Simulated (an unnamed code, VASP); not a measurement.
Given: the input of a run of the unnamed code on InP.

The input input.yaml:

```yaml
crystal:
  lattice:
    - [0.0, 2.9305, 2.9305]
    - [2.9305, 0.0, 2.9305]
    - [2.9305, 2.9305, 0.0]
  atoms:
    - { symbol: In, position: [0.0, 0.0, 0.0] }
    - { symbol: P, position: [0.75, 0.75, 0.75] }
hamiltonian:
  xc: r2scanh
  pseudopotentials: { kind: paw }
kpoints:
  mp_grid: { grid: [4, 4, 4] }
scf:
  occupations: { method: fermi_dirac, width: 0.05 }
output:
  forces: true
  stress: true
  eigenvalues: true
```

Potentials or basis: unnamed-code PAW.

Run with:

```sh
$ dft run input.yaml --threads 2 --pin off --max-ram 5632MiB --backend cpu --events-out ev --progress --plain --runs-dir out
```

Translate it to VASP 6.6.1. Potentials there: VASP PAW PBE potentials, release 64 (In_d, P).

As run (the cutoff follows the program's own potentials):

POSCAR

```
InP
1.0
    0.0000000000      2.9305000000      2.9305000000
    2.9305000000      0.0000000000      2.9305000000
    2.9305000000      2.9305000000      0.0000000000
In P
1 1
Direct
    0.0000000000      0.0000000000      0.0000000000
    0.7500000000      0.7500000000      0.7500000000
```

The input INCAR.step1:

```
ALGO = Normal
EDIFF = 1E-5
ENCUT = 520
GGA = PE
ISIF = 2
ISMEAR = -1
LASPH = True
LREAL = False
LWAVE = True
NBANDS = 16
NELM = 60
PREC = Accurate
SIGMA = 0.05
```

File INCAR.step2:

```
AEXX = 0.1
ALGO = Normal
EDIFF = 1E-6
ENCUT = 520
ISIF = 2
ISMEAR = -1
ISTART = 1
LASPH = True
LCHARG = True
LELF = True
LHFCALC = True
LMIXTAU = True
LREAL = False
LVHAR = True
LWAVE = False
METAGGA = R2SCAN
NBANDS = 16
NELM = 60
PREC = Accurate
PRECFOCK = Normal
SIGMA = 0.05
```

The input KPOINTS:

```
k-points
0
Gamma
  4 4 4
```

Potentials or basis: VASP PAW PBE potentials, release 64 (In_d, P).

Run with:

```sh
$ cat potpaw_PBE.64/In_d/POTCAR potpaw_PBE.64/P/POTCAR > POTCAR
$ cp INCAR.step1 INCAR
$ mpirun -np 1 vasp_std > vasp.out
$ cp INCAR.step2 INCAR
$ mpirun -np 1 vasp_std > vasp.out
```

Both were run:

|  | VASP | unnamed code | unnamed code less VASP |
| --- | --- | --- | --- |
| gap on the k mesh at the Fermi level (eV) | 1.69 | 1.66 | -0.028 |
| least direct gap on the mesh (eV) | 1.69 | 1.66 | -0.028 |
| pressure (GPa) | 1.1 | 1.4 | +0.25 |

VASP's potentials were made for PBE, not for r2SCANh.

The k mesh is coarse, so the values compare programs but aren't converged.

Time and hardware:

|  | unnamed code | VASP |
| --- | --- | --- |
| wall time | 12 s | not given |
| run on | 2 threads | 1 core |
| processor | Arm Neoverse V1 | Intel Xeon Platinum 8488C (Sapphire Rapids) |
| launch command | `dft run input.yaml --threads 2 --pin off --max-ram 5632MiB --backend cpu --events-out ev --progress --plain --runs-dir out` | `mpirun -np 1 vasp_std > vasp.out` |

Each time is that of a single run on a shared host, so it is rough. A run may also have computed things that aren't shown. The unnamed code was a development build. These times show the scale of the cost.
